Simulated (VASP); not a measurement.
Y: relaxation of cell and atoms with PBE

Crystal: Y.

```
Y
1.0
     3.60775    0.00000    0.00000
    -1.80387    3.12440    0.00000
     0.00000    0.00000    5.84455
Y
2
Cartesian
  0.0000 2.0829 1.4611
  1.8039 1.0415 4.3834
```

| Quantity | Value |
| --- | --- |
| Program | VASP 6.6.1 |
| Task | relaxation of cell and atoms |
| Functional | PBE |
| Potentials or basis | VASP PAW PBE potentials, release 64 (Y_sv) |
| Cutoff | 500 eV |
| k mesh | 13 × 13 × 7 |
| Occupations | fermi-dirac, width 0.05 eV |
| Spin | non-collinear spin, zero start, spin-orbit coupling |
| Starting moments | [[0.0, 0.0, 0.0], [0.0, 0.0, 0.0]] μB |
| Dipole correction | no |
| Further INCAR settings | ALGO = Normal; EDIFF = 1e-07; IBRION = 2; EDIFFG = -0.005; NSW = 60; ISIF = 3 |

- Relaxed volume: 32.80 Å³/atom
- Relaxed cell: a = 3.653 Å, b = 3.653 Å, c = 5.678 Å, α = 90.00°, β = 90.00°, γ = 120.00°
- Space group after relaxing (to 0.1 Å): P6_3/mmc (No. 194)
- Energy gained by relaxing: 6.5 meV/atom
- Ionic steps: 6
- Pressure after relaxing: 0.0 GPa
- Net moment: 0.00 μB per cell
- Valence electrons inside the program's atomic spheres: Y 9.44

The path:
```csv
step,energy change (eV),largest force (eV/Å),pressure (GPa),volume (Å³)
1,0.0000,0.0000,-0.19,65.88
2,-0.0102,0.0000,0.06,65.49
3,-0.0126,0.0000,0.26,65.20
4,-0.0126,0.0000,0.27,65.18
5,-0.0129,0.0000,-0.09,65.74
6,-0.0130,0.0000,0.00,65.60
```

Final structure:
```
CELL_PARAMETERS angstrom
3.65254 0.00000 0.00000
-1.82627 3.16319 0.00000
0.00000 0.00000 5.67803
ATOMIC_POSITIONS crystal
Y 0.33333 0.66667 0.25000
Y 0.66667 0.33333 0.75000
```

Moments on the atoms (μB; x, y, z):
```
Y   0.00 0.00 0.00
Y   0.00 0.00 0.00
```

Run time: 13 min on 4 MPI ranks on Intel(R) Xeon(R) Platinum 8259CL CPU @ 2.50GHz (Skylake/Cascade Lake), on a shared host, peak memory 0.52 GiB a rank.
